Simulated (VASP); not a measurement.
# Si3C (Cmmm) in VASP: a series of runs

The runs below take Si3C through single point, with PBE.

Everything below comes from runs of VASP 6.6.1. Logs are shortened: lines on timing, memory, paths and dates and some standing lists are left out, and cuts for length are marked.

### Step 1. The cell of the first run

Symmetry: Cmmm, No. 65, orthorhombic system. The conventional cell has a = 5.045 Å, b = 6.383 Å, c = 3.058 Å, α = 90.00°, β = 90.00°, γ = 90.00°. Si (site symmetry 2/m) has 10 Si at 2.52 to 3.19 Å and 4 C at 2.54 Å within 3.3 Å. Si (site symmetry mmm) has 4 C at 2.52 to 3.19 Å and 10 Si at 2.54 to 3.06 Å within 3.3 Å. Within 3.3 Å of C (site symmetry mmm) lie 12 Si at 2.52 to 3.19 Å and 2 C at 3.06 Å.

### Step 2. Single point, PBE

Input file INCAR:

```
SYSTEM = Si3C
  PREC = Accurate
  ENCUT = 600
  EDIFF = 1E-6
  ISMEAR = 0
  SIGMA = 0.1
  LREAL = .False.
  LASPH = .True.
  NELM = 120
  ALGO = Normal
  ISIF = 2
  LWAVE = .False.
  LCHARG = .False.
  GGA = PE
  NBANDS = 16
  GGA_COMPAT = .False.
```

Input file KPOINTS:

```
Automatic mesh
0
Gamma
  4 4 6
  0 0 0
```

Input file POSCAR:

```
Si3C
1.0
    2.5226738312     -3.1915018491      0.0000000000
    2.5226738312      3.1915018491      0.0000000000
    0.0000000000      0.0000000000      3.0577481890
Si C
3 1
Direct
    0.0000000000      0.5000000000      0.0000000000
    0.0000000000      0.0000000000      0.5000000000
    0.5000000000      0.0000000000      0.0000000000
    0.5000000000      0.5000000000      0.5000000000
```

Potentials or basis: VASP PAW PBE potentials, release 64 (Si, C).

Command:

```console
> cat potpaw_PBE.64/Si/POTCAR potpaw_PBE.64/C/POTCAR > POTCAR
> mpirun -np 1 vasp_std > vasp.out
```

OUTCAR:

```text
SYSTEM = Si3C
   PREC = Accurate
   ENCUT = 600
   EDIFF = 1E-6
   ISMEAR = 0
   LREAL = .False.
   LASPH = .True.
   NELM = 120
   ISIF = 2
   GGA = PE

 ion  position               nearest neighbor table
   1  0.000  0.500  0.000-   3 2.52   3 2.52   4 2.54   2 2.54   4 2.54   2 2.54   2 2.54   4 2.54
                             4 2.54   2 2.54
   2  0.000  0.000  0.500-   4 2.52   4 2.52   1 2.54   1 2.54   3 2.54   1 2.54   1 2.54   3 2.54
                             3 2.54   3 2.54
   3  0.500  0.000  0.000-   1 2.52   1 2.52   4 2.54   2 2.54   4 2.54   4 2.54   4 2.54   2 2.54
                             2 2.54   2 2.54
   4  0.500  0.500  0.500-   2 2.52   2 2.52   3 2.54   1 2.54   3 2.54   3 2.54   3 2.54   1 2.54
                             1 2.54   1 2.54

  LATTYP: Found a base centered orthorhombic cell.
 ALAT       =     5.0453476624
 B/A-ratio  =     1.2651266326
 C/A-ratio  =     0.6060530202

  Lattice vectors:

 A1 = (   2.5226738312,  -3.1915018491,   0.0000000000)
 A2 = (   2.5226738312,   3.1915018491,   0.0000000000)
 A3 = (   0.0000000000,   0.0000000000,   3.0577481890)

Analysis of symmetry for initial positions (statically):
=====================================================================
 Subroutine PRICEL returns:
 Original cell was already a primitive cell.

 Routine SETGRP: Setting up the symmetry group for a
 base centered orthorhombic supercell.

 Subroutine GETGRP returns: Found  8 space group operations
 (whereof  8 operations were pure point group operations)
 out of a pool of  8 trial point group operations.

The static configuration has the point symmetry D_2h.

Analysis of symmetry for dynamics (positions and initial velocities):
=====================================================================
 Subroutine PRICEL returns:
 Original cell was already a primitive cell.

 Routine SETGRP: Setting up the symmetry group for a
 base centered orthorhombic supercell.

 Subroutine GETGRP returns: Found  8 space group operations
 (whereof  8 operations were pure point group operations)
 out of a pool of  8 trial point group operations.

The dynamic configuration has the point symmetry D_2h.

 Subroutine INISYM returns: Found  8 space group operations
 (whereof  8 operations are pure point group operations),
 and found     1 'primitive' translations

----------------------------------------------------------------------------------------

                                     Primitive cell

  volume of cell :      49.2366

  direct lattice vectors                    reciprocal lattice vectors
     2.522673831 -3.191501849  0.000000000     0.198202397 -0.156666054  0.000000000
     2.522673831  3.191501849  0.000000000     0.198202397  0.156666054  0.000000000
     0.000000000  0.000000000  3.057748189     0.000000000  0.000000000  0.327038048

  length of vectors
     4.068115941  4.068115941  3.057748189     0.252642915  0.252642915  0.327038048

  position of ions in fractional coordinates (direct lattice)
     0.000000000  0.500000000  0.000000000
     0.000000000  0.000000000  0.500000000
     0.500000000  0.000000000  0.000000000
     0.500000000  0.500000000  0.500000000

  ion indices of the primitive-cell ions
   primitive index   ion index
                 1           1
                 2           2
                 3           3
                 4           4

----------------------------------------------------------------------------------------

 KPOINTS: Automatic mesh

Automatic generation of k-mesh.
 Grid dimensions read from file:
 generate k-points for:    4    4    6

 Generating k-lattice:

  Cartesian coordinates                     Fractional coordinates (reciprocal lattice)
     0.049550599 -0.039166513  0.000000000     0.250000000  0.000000000  0.000000000
     0.049550599  0.039166513  0.000000000     0.000000000  0.250000000  0.000000000
     0.000000000  0.000000000  0.054506341     0.000000000  0.000000000  0.166666667

  Length of vectors
     0.063160729  0.063160729  0.054506341

  Shift w.r.t. Gamma in fractional coordinates (k-lattice)
     0.000000000  0.000000000  0.000000000

 Subroutine IBZKPT returns following result:
 ===========================================

 Found     28 irreducible k-points:

 Following reciprocal coordinates:
            Coordinates               Weight
  0.000000  0.000000  0.000000      1.000000
  0.250000  0.000000  0.000000      4.000000
  0.500000  0.000000  0.000000      2.000000
  0.250000  0.250000  0.000000      2.000000
  0.500000  0.250000  0.000000      4.000000
 -0.250000  0.250000  0.000000      2.000000
[... 16 lines left out ...]
  0.250000  0.000000  0.500000      4.000000
  0.500000  0.000000  0.500000      2.000000
 [... further k-points ...]
   k-points           NKPTS =     28   k-points in BZ     NKDIM =     28   number of bands    NBANDS=     16
   number of dos      NEDOS =    301   number of ions     NIONS =      4
   total plane-waves  NPLWV =  31104
   dimension x,y,z NGX =    36 NGY =   36 NGZ =   24
   dimension x,y,z NGXF=    72 NGYF=   72 NGZF=   48
   ions per type =               3   1
   NGX,Y,Z   is equivalent  to a cutoff of  14.71, 14.71, 13.05 a.u.
   NGXF,Y,Z  is equivalent  to a cutoff of  29.42, 29.42, 26.10 a.u.
 SYSTEM =  Si3C
   PREC   = accura    normal or accurate (medium, high low for compatibility)
   ISTART =      0    job   : 0-new  1-cont  2-samecut
   ICHARG =      2    charge: 1-file 2-atom 10-const
   ISPIN  =      1    spin polarized calculation?
   LNONCOLLINEAR =      F non collinear calculations
   LSORBIT =      F    spin-orbit coupling
   LASPH  =      T    aspherical Exc in radial PAW
   ENCUT  =  600.0 eV  44.10 Ry    6.64 a.u.   8.13  8.13  6.11*2*pi/ulx,y,z
   NELM   =    120;   NELMIN=  2; NELMDL= -5     # of ELM steps
   EDIFF  = 0.1E-05   stopping-criterion for ELM
   LREAL  =      F    real-space projection
   EDIFFG = 0.1E-04   stopping-criterion for IOM
   NSW    =      0    number of steps for IOM
   IBRION =     -1    ionic relax: 0-MD 1-quasi-New 2-CG
   NFREE  =      0    steps in history (QN), initial steepest desc. (CG)
   ISIF   =      2    stress and relaxation
   ISYM   =      2    0-nonsym 1-usesym 2-fastsym
   POTIM  = 0.5000    time-step for ionic-motion
   TEBEG  =    0.0;   TEEND  =   0.0 temperature during run
   PSTRESS=    0.0 pullay stress
   NELECT =      16.0000    total number of electrons
   NUPDOWN=      -1.0000    fix difference up-down
   EMIN   =  10.00;   EMAX   =-10.00  energy-range for DOS
   EFERMI =   0.00;   METHOD = LEGACY
   ISMEAR =     0;   SIGMA  =   0.10  broadening in eV -4-tet -1-fermi 0-gaus
   EFERMI_NEDOS =   21; number of points for ismear=-14 and -15
   IALGO  =     38    algorithm
   IMIX   =      4    mixing-type and parameters
     AMIX     =   0.40;   BMIX     =  1.00
     AMIX_MAG =   1.60;   BMIX_MAG =  1.00
  volume/ion in A,a.u.               =      12.31        83.07
  Fermi-wavevector in a.u.,A,eV,Ry     =   1.125517  2.126919 17.235714  1.266789
  Thomas-Fermi vector in A             =   2.262195
   LORBIT       =      0    0 simple, 1 ext, 2 COOP (PROOUT), +10 PAW based schemes
   GGA     = PE    functional components
   LHFCALC =     F    Hartree Fock is set to
   AEXX    =    0.0000 exact exchange contribution
   IVDW    =     0    specifies the selected vdW correction
   LEPSILON=     F    determine dielectric tensor
   LRPA    =     F    only Hartree local field effects (RPA)
 non-spin polarized calculation
 Gauss-broadening in eV      SIGMA  =   0.10
  energy-cutoff  :      600.00
  volume of cell :       49.24
 maximum number of plane-waves:      1660
 NGX is ok and might be reduce to    36

 number of electron      16.0000000 magnetization

 Free energy of the ion-electron system (eV)
  ---------------------------------------------------
  ext. energy  EPLUGINS =         0.00000000
  ---------------------------------------------------
  free energy    TOTEN  =       -20.04759059 eV

  energy without entropy =      -20.03947116  energy(sigma->0) =      -20.04353087

 E-fermi :   9.8538     XC(G=0): -11.5012

 val. band max:        9.8291091059   @ k =   0.2500   0.2500   0.3333
 cond. band min:       9.8560873991   @ k =   0.5000   0.5000   0.0000
 fundamental gap:      0.0269782932
 Fermi energy:         9.8537618420

 k-point     1 :       0.0000    0.0000    0.0000
  band No.  band energies     occupation
      1      -5.3666      2.00000
      2       2.0909      2.00000
      3       3.2888      2.00000
      4       3.5397      2.00000
      5       4.4338      2.00000
      6       7.0093      2.00000
[... 8 lines left out ...]
     15      17.7221      0.00000
     16      17.9030      0.00000

 k-point     2 :       0.2500    0.0000    0.0000
  band No.  band energies     occupation
      1      -4.8102      2.00000
      2      -0.4866      2.00000
      3       2.7390      2.00000
      4       4.5879      2.00000
      5       5.3760      2.00000
      6       8.1549      2.00000
[... 8 lines left out ...]
     15      18.3733      0.00000
     16      18.7663      0.00000

 k-point     3 :       0.5000    0.0000    0.0000
  band No.  band energies     occupation
      1      -3.2362      2.00000
      2      -3.0750      2.00000
      3       2.8839      2.00000
      4       3.9863      2.00000
      5       7.2182      2.00000
      6       7.4140      2.00000
[... 8 lines left out ...]
     15      17.7473      0.00000
     16      17.8231      0.00000
[... 362 lines left out ...]
 k-point    23 :       0.2500    0.0000    0.5000
  band No.  band energies     occupation
      1      -1.5576      2.00000
      2      -0.8223      2.00000
      3       2.6323      2.00000
      4       3.5995      2.00000
      5       6.3859      2.00000
      6       6.9501      2.00000
[... 8 lines left out ...]
     15      15.5649      0.00000
     16      15.6003      0.00000

 k-point    24 :       0.5000    0.0000    0.5000
  band No.  band energies     occupation
      1      -0.6047      2.00000
      2       0.5909      2.00000
      3       0.8188      2.00000
      4       1.1505      2.00000
      5       6.4808      2.00000
      6       7.0227      2.00000
[... 8 lines left out ...]
     15      17.9920      0.00000
     16      18.5410      0.00000

 [... further k-points ...]

------------------------ aborting loop because EDIFF is reached ----------------------------------------

  FORCE on cell =-STRESS in cart. coord.  units (eV):
  Direction    XX          YY          ZZ          XY          YZ          ZX
  --------------------------------------------------------------------------------------
  -------------------------------------------------------------------------------------
  Total       -0.0326118     -0.0085181      0.0568397     -0.0000000      0.0000000      0.0000000
  in kB       -1.0612018     -0.2771815      1.8495846     -0.0000000      0.0000000      0.0000000
  external PRESSURE =       0.1704004 kB  Pullay stress =       0.0000000 kB

 VOLUME and BASIS-vectors are now :
 -----------------------------------------------------------------------------
  energy-cutoff  :      600.00
  volume of cell :       49.24
      direct lattice vectors                 reciprocal lattice vectors
     2.522673831 -3.191501849  0.000000000     0.198202397 -0.156666054  0.000000000
     2.522673831  3.191501849  0.000000000     0.198202397  0.156666054  0.000000000
     0.000000000  0.000000000  3.057748189     0.000000000  0.000000000  0.327038048

 POSITION                                       TOTAL-FORCE (eV/Angst)
 -----------------------------------------------------------------------------------
      1.26134      1.59575      0.00000         0.000000     -0.000000      0.000000
      0.00000      0.00000      1.52887         0.000000     -0.000000      0.000000
      1.26134     -1.59575      0.00000         0.000000     -0.000000      0.000000
      2.52267      0.00000      1.52887        -0.000000      0.000000      0.000000
 -----------------------------------------------------------------------------------
    total drift:                                0.000000      0.000000      0.000000

  FREE ENERGIE OF THE ION-ELECTRON SYSTEM (eV)
  ---------------------------------------------------
  free  energy   TOTEN  =       -20.0475905908 eV

  energy  without entropy=      -20.0394711575  energy(sigma->0) =      -20.04353087
```

It took 13 s on 1 thread of Intel Xeon 8481C, shared host; peak memory 0.18 GiB.

What came out:

| Property | Result |
| --- | --- |
| Free energy | -20.0476 eV |
| Pressure | 0.0 GPa |
| Band gap on the k mesh | zero (bands 8 and 9 overlap by 3.88 eV) |

Stress tensor (GPa, compression positive):
```
-0.11  0.00  0.00
 0.00 -0.03  0.00
 0.00  0.00  0.18
```

Levels at points of the mesh, in eV from the Fermi level:
```csv
k point,band 4,band 5,band 6,band 7,band 8,band 9,band 10,band 11,band 12,band 13
"(0.00, 0.00, 0.00)",-6.31,-5.42,-2.84,-1.86,-1.36,2.46,3.20,3.21,5.81,6.70
"(0.50, 0.00, 0.00)",-5.87,-2.64,-2.44,-0.56,0.85,1.99,2.22,3.74,5.04,5.41
"(0.50, 0.50, 0.00)",-9.30,0.00,0.66,1.03,2.29,2.31,2.69,3.32,4.22,4.47
"(0.00, 0.00, 0.50)",-3.86,-3.55,-2.59,-2.53,-1.82,-1.59,-1.34,-0.07,1.75,2.77
"(0.50, 0.00, 0.50)",-8.70,-3.37,-2.83,-2.66,-1.71,0.22,0.75,1.26,2.41,4.44
"(0.50, 0.50, 0.50)",-7.36,-6.38,-6.14,-6.06,-4.97,2.45,4.29,5.04,5.98,7.63
```

Caveat: the k points lie up to 0.40 Å⁻¹ apart, too coarse for converged energies and pressures of a metal.

### Step 3. Single point, PBE

This run uses another cell than the first one, of 14.60 Å³/atom.

Input file INCAR:

```
PREC = Accurate
ENCUT = 600
EDIFF = 1E-6
ISMEAR = 0
SIGMA = 0.1
LREAL = False
LASPH = True
NELM = 120
ALGO = Normal
ISIF = 2
LWAVE = False
LCHARG = False
GGA = PE
NBANDS = 16
GGA_COMPAT = False
```

Input file KPOINTS:

```
regular mesh
0
Gamma
  4 4 6
```

Input file POSCAR:

```
Si3C
1.0
    2.7434356100     -3.8798038500      0.0000000000
    2.7434356100      3.8798038500      0.0000000000
    0.0000000000      0.0000000000      2.7434356100
Si C
3 1
Direct
    0.0000000000      0.5000000000      0.0000000000
    0.0000000000      0.0000000000      0.5000000000
    0.5000000000      0.0000000000      0.0000000000
    0.5000000000      0.5000000000      0.5000000000
```

Potentials or basis: VASP PAW PBE potentials, release 64 (Si, C).

Command:

```console
> cat potpaw_PBE.64/Si/POTCAR potpaw_PBE.64/C/POTCAR > POTCAR
> mpirun -np 1 vasp_std > vasp.out
```

Wall time 18 s (1 thread of Intel Xeon 8481C, shared host); peak memory 0.19 GiB.

Results (log left out):

```yaml
Free_energy: -19.1749 eV
Pressure: -12.1 GPa
Band_gap_on_the_k_mesh: zero (bands 8 and 9 overlap by 3.49 eV)
```

Stress tensor (GPa, compression positive):
```
-15.73   0.00   0.00
  0.00 -13.44   0.00
  0.00   0.00  -7.17
```

Levels at points of the mesh, in eV from the Fermi level:
| k point | band 5 | band 6 | band 7 | band 8 | band 9 | band 10 | band 11 | band 12 |
| --- | --- | --- | --- | --- | --- | --- | --- | --- |
| (0.00, 0.00, 0.00) | -5.90 | -4.64 | -4.53 | 1.84 | 2.09 | 4.91 | 5.36 | 5.76 |
| (0.50, 0.00, 0.00) | -3.39 | -2.76 | 0.27 | 1.27 | 1.45 | 2.04 | 2.13 | 5.18 |
| (0.50, 0.50, 0.00) | -1.01 | -0.99 | -0.12 | 0.30 | 2.23 | 3.65 | 4.07 | 4.87 |
| (0.00, 0.00, 0.50) | -2.58 | -2.53 | -2.37 | -2.33 | -1.46 | -0.86 | -0.12 | 0.09 |
| (0.50, 0.00, 0.50) | -3.90 | -2.79 | -2.70 | -2.30 | 0.31 | 0.76 | 1.36 | 2.22 |
| (0.50, 0.50, 0.50) | -5.36 | -4.66 | -4.38 | -3.71 | 1.27 | 2.00 | 2.55 | 3.85 |

Caveat: the k points lie up to 0.38 Å⁻¹ apart, too coarse for converged energies and pressures of a metal.

### Step 4. Single point, PBE, collinear spin

Input file INCAR:

```
PREC     = Accurate       # precision mode
ENCUT    = 600            # plane-wave cutoff, eV
EDIFF    = 1E-6           # SCF threshold, eV
ISMEAR   = 0              # smearing method
SIGMA    = 0.1            # smearing width, eV
LREAL    = False          # projectors in reciprocal space
LASPH    = True           # aspherical terms in the spheres
NELM     = 200            # most SCF steps
ALGO     = Normal         # electronic algorithm
ISIF     = 2              # what is computed and relaxed
LWAVE    = False          # write WAVECAR
LCHARG   = True           # write CHGCAR
ISPIN    = 2              # spin polarisation
MAGMOM   = 0 0 0 1        # initial moments
LORBIT   = 11             # projections on sites
GGA      = PE             # functional
LELF     = True           # ELF
LVHAR    = True         
NBANDS   = 20             # bands
GGA_COMPAT= False
```

KPOINTS is that of step 3.

Input file POSCAR:

```
Si3C
1.0
    2.5226738312     -3.1915018491      0.0000000000
    2.5226738312      3.1915018491      0.0000000000
    0.0000000000      0.0000000000      3.0577481890
Si C
3 1
Direct
    0.0000000000      0.5000000000      0.0000000000
    0.0000000000      0.0000000000      0.5000000000
    0.5000000000      0.0000000000      0.0000000000
    0.5000000000      0.5000000000      0.5000000000
```

Command:

```console
> cat potpaw_PBE.64/Si/POTCAR potpaw_PBE.64/C/POTCAR > POTCAR
> mpirun -np 1 vasp_std > vasp.out
```

It used 49 s of CPU time on 1 thread of Intel(R) Xeon(R) Processor (Emerald Rapids), on a shared host.

Results (log left out):

- Free energy: -20.0476 eV
- Pressure: 0.0 GPa
- Band gap on the k mesh: zero (filled and empty bands overlap)
- Net moment: 0.00 μB per cell
- Valence electrons inside the program's atomic spheres: Si 1.54, 1.59 (each value once); C 2.12

Stress tensor (GPa, compression positive):
```
-0.11  0.00  0.00
 0.00 -0.03  0.00
 0.00  0.00  0.18
```

Levels at points of the mesh, in eV from the Fermi level:
Spin up:
| k point | band 4 | band 5 | band 6 | band 7 | band 8 | band 9 | band 10 | band 11 | band 12 | band 13 |
| --- | --- | --- | --- | --- | --- | --- | --- | --- | --- | --- |
| (0.00, 0.00, 0.00) | -6.31 | -5.42 | -2.84 | -1.86 | -1.36 | 2.46 | 3.20 | 3.21 | 5.81 | 6.70 |
| (0.50, 0.00, 0.00) | -5.87 | -2.64 | -2.44 | -0.56 | 0.85 | 1.99 | 2.22 | 3.74 | 5.04 | 5.41 |
| (0.50, 0.50, 0.00) | -9.30 | 0.00 | 0.66 | 1.03 | 2.29 | 2.31 | 2.69 | 3.32 | 4.22 | 4.47 |
| (0.00, 0.00, 0.50) | -3.86 | -3.55 | -2.59 | -2.53 | -1.82 | -1.59 | -1.34 | -0.07 | 1.75 | 2.77 |
| (0.50, 0.00, 0.50) | -8.70 | -3.37 | -2.83 | -2.66 | -1.71 | 0.22 | 0.75 | 1.26 | 2.41 | 4.44 |
| (0.50, 0.50, 0.50) | -7.36 | -6.38 | -6.14 | -6.06 | -4.97 | 2.45 | 4.29 | 5.04 | 5.98 | 7.63 |
Spin down:
```tsv
k point	band 4	band 5	band 6	band 7	band 8	band 9	band 10	band 11	band 12	band 13
(0.00, 0.00, 0.00)	-6.31	-5.42	-2.84	-1.86	-1.36	2.46	3.20	3.21	5.81	6.70
(0.50, 0.00, 0.00)	-5.87	-2.64	-2.44	-0.56	0.85	1.99	2.22	3.74	5.04	5.41
(0.50, 0.50, 0.00)	-9.30	0.00	0.66	1.03	2.29	2.31	2.69	3.32	4.22	4.47
(0.00, 0.00, 0.50)	-3.86	-3.55	-2.59	-2.53	-1.82	-1.59	-1.34	-0.07	1.75	2.77
(0.50, 0.00, 0.50)	-8.70	-3.37	-2.83	-2.66	-1.71	0.22	0.75	1.26	2.41	4.44
(0.50, 0.50, 0.50)	-7.36	-6.38	-6.14	-6.06	-4.97	2.45	4.29	5.04	5.98	7.63
```

Caveat: the k points lie up to 0.40 Å⁻¹ apart, too coarse for converged energies and pressures of a metal.

### Step 5. Summary

| spin | cell | gap on the mesh (eV) | pressure (GPa) |
| --- | --- | --- | --- |
| off | a = 4.068, b = 4.068, c = 3.058 Å, angles 90.0, 90.0, 103.4°, 4 atoms | none | 0.0 |
| off | a = 4.752, b = 4.752, c = 2.743 Å, angles 90.0, 90.0, 109.5°, 4 atoms | none | -12.1 |
| collinear | a = 4.068, b = 4.068, c = 3.058 Å, angles 90.0, 90.0, 103.4°, 4 atoms | none | 0.0 |

Alike in all rows: task single point; level PBE; potentials or basis VASP PAW PBE potentials, release 64 (Si, C); k mesh 4 × 4 × 6; cutoff (eV) 600; smearing gaussian 0.1 eV.

Caveats: all runs use coarse meshes.

Total energies depend on the potentials used, so only differences within one code and one set of settings carry meaning.

The gap in the log of VASP goes by the Fermi energy; the results here count the filled bands.